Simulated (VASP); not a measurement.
# P (Im-3m) in VASP: relaxation of cell and atoms with r2SCAN

Aim: the relaxation of cell and atoms of P with r2SCAN.

All numbers are computed with VASP 6.6.1; they aren't measurements. Logs are shortened: lines on timing, memory, paths and dates and some standing lists are left out, and cuts for length are marked.

### Step 1. The cell of the first run

Symmetry: Im-3m, No. 229, cubic system. The conventional cell has a = 3.030 Å, b = 3.030 Å, c = 3.030 Å, α = 90.00°, β = 90.00°, γ = 90.00°. Within 3.5 Å of P (site symmetry m-3m) lie 14 P at 2.62 to 3.03 Å.

This isn't the form of P at room conditions, which is orthorhombic.

### Step 2. Relaxation of cell and atoms, r2SCAN

The input, POSCAR:

```
P
1.0
   -1.5148925440      1.5148925440      1.5148925440
    1.5148925440     -1.5148925440      1.5148925440
    1.5148925440      1.5148925440     -1.5148925440
P
1
Direct
    0.0000000000      0.0000000000      0.0000000000
```

The input, INCAR.step1:

```
SYSTEM = P
ALGO = Normal ; EDIFF = 1E-4
ENCUT = 600 ; GGA = PE
ISMEAR = 0 ; LASPH = .TRUE.
LCHARG = .FALSE. ; LREAL = .FALSE.
LWAVE = .TRUE. ; NELM = 80
PREC = Accurate ; SIGMA = 0.1
```

The input, INCAR.step2:

```
SYSTEM = P
ALGO = Normal ; EDIFF = 1E-7
EDIFFG = -0.01 ; ENCUT = 600
IBRION = 2 ; ISIF = 3
ISMEAR = 0 ; ISTART = 1
LASPH = .TRUE. ; LCHARG = .FALSE.
LMIXTAU = .TRUE. ; LREAL = .FALSE.
LWAVE = .FALSE. ; METAGGA = R2SCAN
NELM = 80 ; NSW = 100
PREC = Accurate ; SIGMA = 0.1
```

The input, KPOINTS:

```
k-points
0
G
  26 26 26
  0 0 0
```

Potentials or basis: VASP PAW PBE potentials, release 64 (P).

The run is started by

```bash
$ cat potpaw_PBE.64/P/POTCAR > POTCAR
$ cp INCAR.step1 INCAR
$ mpirun -np 1 vasp_std > vasp.out
$ cp INCAR.step2 INCAR
$ mpirun -np 1 vasp_std > vasp.out
```

OUTCAR:

```text
SYSTEM = P
   EDIFF = 1E-7
   EDIFFG = -0.01
   ENCUT = 600
   IBRION = 2
   ISIF = 3
   ISMEAR = 0
   ISTART = 1
   LASPH = .TRUE.
   LREAL = .FALSE.
   METAGGA = R2SCAN
   NELM = 80
   NSW = 100
   PREC = Accurate

 ion  position               nearest neighbor table
   1  0.000  0.000  0.000-

  LATTYP: Found a body centered cubic cell.
 ALAT       =     3.0297850880

  Lattice vectors:

 A1 = (  -1.5148925440,   1.5148925440,   1.5148925440)
 A2 = (   1.5148925440,  -1.5148925440,   1.5148925440)
 A3 = (   1.5148925440,   1.5148925440,  -1.5148925440)

Analysis of symmetry for initial positions (statically):
=====================================================================
 Subroutine PRICEL returns:
 Original cell was already a primitive cell.

 Routine SETGRP: Setting up the symmetry group for a
 body centered cubic supercell.

 Subroutine GETGRP returns: Found 48 space group operations
 (whereof 48 operations were pure point group operations)
 out of a pool of 48 trial point group operations.

The static configuration has the point symmetry O_h .

Analysis of symmetry for dynamics (positions and initial velocities):
=====================================================================
 Subroutine PRICEL returns:
 Original cell was already a primitive cell.

 Routine SETGRP: Setting up the symmetry group for a
 body centered cubic supercell.

 Subroutine GETGRP returns: Found 48 space group operations
 (whereof 48 operations were pure point group operations)
 out of a pool of 48 trial point group operations.

The dynamic configuration has the point symmetry O_h .

 Subroutine INISYM returns: Found 48 space group operations
 (whereof 48 operations are pure point group operations),
 and found     1 'primitive' translations

----------------------------------------------------------------------------------------

                                     Primitive cell

  volume of cell :      13.9061

  direct lattice vectors                    reciprocal lattice vectors
    -1.514892544  1.514892544  1.514892544     0.000000000  0.330056414  0.330056414
     1.514892544 -1.514892544  1.514892544     0.330056414  0.000000000  0.330056414
     1.514892544  1.514892544 -1.514892544     0.330056414  0.330056414  0.000000000

  length of vectors
     2.623870854  2.623870854  2.623870854     0.466770256  0.466770256  0.466770256

  position of ions in fractional coordinates (direct lattice)
     0.000000000  0.000000000  0.000000000

  ion indices of the primitive-cell ions
   primitive index   ion index
                 1           1

----------------------------------------------------------------------------------------

 KPOINTS: k-points

Automatic generation of k-mesh.
 Grid dimensions read from file:
 generate k-points for:   26   26   26

 Generating k-lattice:

  Cartesian coordinates                     Fractional coordinates (reciprocal lattice)
     0.000000000  0.012694477  0.012694477     0.038461538  0.000000000  0.000000000
     0.012694477  0.000000000  0.012694477     0.000000000  0.038461538  0.000000000
     0.012694477  0.012694477  0.000000000     0.000000000  0.000000000  0.038461538

  Length of vectors
     0.017952702  0.017952702  0.017952702

  Shift w.r.t. Gamma in fractional coordinates (k-lattice)
     0.000000000  0.000000000  0.000000000

 Subroutine IBZKPT returns following result:
 ===========================================

 Found    511 irreducible k-points:

 Following reciprocal coordinates:
            Coordinates               Weight
  0.000000  0.000000  0.000000      1.000000
  0.038462  0.000000  0.000000     12.000000
  0.076923  0.000000  0.000000     12.000000
  0.115385  0.000000  0.000000     12.000000
  0.153846  0.000000  0.000000     12.000000
  0.192308  0.000000  0.000000     12.000000
[... 16 lines left out ...]
  0.346154  0.038462  0.000000     48.000000
  0.384615  0.038462  0.000000     48.000000
 [... further k-points ...]
   k-points           NKPTS =    511   k-points in BZ     NKDIM =    511   number of bands    NBANDS=      6
   number of dos      NEDOS =    301   number of ions     NIONS =      1
   total plane-waves  NPLWV =  13824
   dimension x,y,z NGX =    24 NGY =   24 NGZ =   24
   dimension x,y,z NGXF=    48 NGYF=   48 NGZF=   48
   ions per type =               1
   NGX,Y,Z   is equivalent  to a cutoff of  15.21, 15.21, 15.21 a.u.
   NGXF,Y,Z  is equivalent  to a cutoff of  30.41, 30.41, 30.41 a.u.
 SYSTEM =  P
   PREC   = accura    normal or accurate (medium, high low for compatibility)
   ISTART =      1    job   : 0-new  1-cont  2-samecut
   ICHARG =      0    charge: 1-file 2-atom 10-const
   ISPIN  =      1    spin polarized calculation?
   LNONCOLLINEAR =      F non collinear calculations
   LSORBIT =      F    spin-orbit coupling
   LASPH  =      T    aspherical Exc in radial PAW
   ENCUT  =  600.0 eV  44.10 Ry    6.64 a.u.   5.24  5.24  5.24*2*pi/ulx,y,z
   NELM   =     80;   NELMIN=  2; NELMDL=  0     # of ELM steps
   EDIFF  = 0.1E-06   stopping-criterion for ELM
   LREAL  =      F    real-space projection
   EDIFFG = -.1E-01   stopping-criterion for IOM
   NSW    =    100    number of steps for IOM
   IBRION =      2    ionic relax: 0-MD 1-quasi-New 2-CG
   NFREE  =      1    steps in history (QN), initial steepest desc. (CG)
   ISIF   =      3    stress and relaxation
   ISYM   =      2    0-nonsym 1-usesym 2-fastsym
   POTIM  = 0.5000    time-step for ionic-motion
   TEBEG  =    0.0;   TEEND  =   0.0 temperature during run
   PSTRESS=    0.0 pullay stress
   NELECT =       5.0000    total number of electrons
   NUPDOWN=      -1.0000    fix difference up-down
   EMIN   =  10.00;   EMAX   =-10.00  energy-range for DOS
   EFERMI =   0.00;   METHOD = LEGACY
   ISMEAR =     0;   SIGMA  =   0.10  broadening in eV -4-tet -1-fermi 0-gaus
   EFERMI_NEDOS =   21; number of points for ismear=-14 and -15
   IALGO  =     38    algorithm
   IMIX   =      4    mixing-type and parameters
     AMIX     =   0.40;   BMIX     =  1.00
     AMIX_MAG =   1.60;   BMIX_MAG =  1.00
  volume/ion in A,a.u.               =      13.91        93.84
  Fermi-wavevector in a.u.,A,eV,Ry     =   1.164116  2.199861 18.438161  1.355167
  Thomas-Fermi vector in A             =   2.300658
   LORBIT       =      0    0 simple, 1 ext, 2 COOP (PROOUT), +10 PAW based schemes
   METAGGA = R2SCAN    functional components
   LHFCALC =     F    Hartree Fock is set to
   AEXX    =    0.0000 exact exchange contribution
   IVDW    =     0    specifies the selected vdW correction
   LEPSILON=     F    determine dielectric tensor
   LRPA    =     F    only Hartree local field effects (RPA)
 conjugate gradient relaxation of ions
 non-spin polarized calculation
 Gauss-broadening in eV      SIGMA  =   0.10
  energy-cutoff  :      600.00
  volume of cell :       13.91
 maximum number of plane-waves:       478
 NGX is ok and might be reduce to    24

--------------------------------------- Ionic step        1  -------------------------------------------

 number of electron       5.0000000 magnetization

 Free energy of the ion-electron system (eV)
  ---------------------------------------------------
  ext. energy  EPLUGINS =         0.00000000
  ---------------------------------------------------
  free energy    TOTEN  =        -8.05250773 eV

  energy without entropy =       -8.04958664  energy(sigma->0) =       -8.05104718

 E-fermi :  10.3140     XC(G=0): -12.3683

 val. band max:       10.3117520671   @ k =  -0.2692   0.3077   0.2308
 cond. band min:      10.3145092473   @ k =   0.1923   0.1154   0.0000
 fundamental gap:      0.0027571802
 Fermi energy:        10.3139986594

 k-point     1 :       0.0000    0.0000    0.0000
  band No.  band energies     occupation
      1      -7.2647      2.00000
      2      18.1703      0.00000
      3      18.1703      0.00000
      4      18.1703      0.00000
      5      22.9880      0.00000
      6      22.9880      0.00000

 k-point     2 :       0.0385    0.0000    0.0000
  band No.  band energies     occupation
      1      -7.2168      2.00000
      2      17.8250      0.00000
      3      17.9604      0.00000
      4      18.1398      0.00000
      5      22.8463      0.00000
      6      23.0859      0.00000
[... 255 lines left out ...]
 POSITION                                       TOTAL-FORCE (eV/Angst)
 -----------------------------------------------------------------------------------
      0.00000      3.06694      0.00000         0.000000     -0.000000     -0.000000
 -----------------------------------------------------------------------------------
    total drift:                               -0.000000     -0.000000      0.000000

  FREE ENERGIE OF THE ION-ELECTRON SYSTEM (eV)
  ---------------------------------------------------
  free  energy   TOTEN  =        -8.0561838791 eV

  energy  without entropy=       -8.0536743553  energy(sigma->0) =       -8.05492912

--------------------------------------- Ionic step        3  -------------------------------------------

 number of electron       4.9999999 magnetization

 Free energy of the ion-electron system (eV)
  ---------------------------------------------------
  ext. energy  EPLUGINS =         0.00000000
  ---------------------------------------------------
  free energy    TOTEN  =        -8.05635117 eV

  energy without entropy =       -8.05375881  energy(sigma->0) =       -8.05505499

 E-fermi :   9.8612     XC(G=0): -12.2145

 val. band max:        9.8559131543   @ k =  -0.4231   0.4231   0.1923
 cond. band min:       9.8729270558   @ k =   0.1154   0.1154   0.1154
 fundamental gap:      0.0170139015
 Fermi energy:         9.8611806077

 k-point     1 :       0.0000    0.0000    0.0000
  band No.  band energies     occupation
      1      -7.3691      2.00000
      2      17.4101      0.00000
      3      17.4101      0.00000
      4      17.4101      0.00000
      5      22.4603      0.00000
      6      22.4603      0.00000

 k-point     2 :       0.0385    0.0000    0.0000
  band No.  band energies     occupation
      1      -7.3223      2.00000
      2      17.0846      0.00000
      3      17.2175      0.00000
      4      17.3819      0.00000
      5      22.3229      0.00000
      6      22.5443      0.00000
[... 220 lines left out ...]
 POSITION                                       TOTAL-FORCE (eV/Angst)
 -----------------------------------------------------------------------------------
      0.00000      0.00000      0.00000         0.000000     -0.000000      0.000000
 -----------------------------------------------------------------------------------
    total drift:                                0.000000      0.000000      0.000000

  FREE ENERGIE OF THE ION-ELECTRON SYSTEM (eV)
  ---------------------------------------------------
  free  energy   TOTEN  =        -8.0563511652 eV

  energy  without entropy=       -8.0537588114  energy(sigma->0) =       -8.05505499

 reached required accuracy - stopping structural energy minimisation
```

Wall time 10 min (1 thread of Intel Xeon 8259CL, shared host); peak memory 0.18 GiB.

Results:

| Quantity | Value |
| --- | --- |
| Free energy | -8.0564 eV |
| Relaxed volume | 14.33 Å³/atom |
| Relaxed cell | a = 2.650 Å, b = 2.650 Å, c = 2.650 Å, α = 109.47°, β = 109.47°, γ = 109.47° |
| Space group after relaxing (to 0.1 Å) | Im-3m (No. 229) |
| Energy gained by relaxing | 3.8 meV/atom |
| Ionic steps | 3 |
| Pressure after relaxing | 0.0 GPa |
| Band gap on the k mesh | zero (an odd number of electrons rules out a gap without spin polarisation) |

Step by step:
| step | energy change (eV) | largest force (eV/Å) | pressure (GPa) | volume (Å³) |
| --- | --- | --- | --- | --- |
| 1 | 0.0000 | 0.0000 | 2.93 | 13.91 |
| 2 | -0.0037 | 0.0000 | -0.59 | 14.42 |
| 3 | -0.0038 | 0.0000 | 0.01 | 14.33 |

Final structure:
```
P
1.0
    -1.53023    1.53023    1.53023
     1.53023   -1.53023    1.53023
     1.53023    1.53023   -1.53023
P
1
Direct
  0.00000 0.00000 0.00000
```

Caveat: the PAW data sets were made with another functional, which shifts forces and pressure a little; an odd number of electrons without spin polarisation forces a metal; a magnetic or distorted state may lie lower.
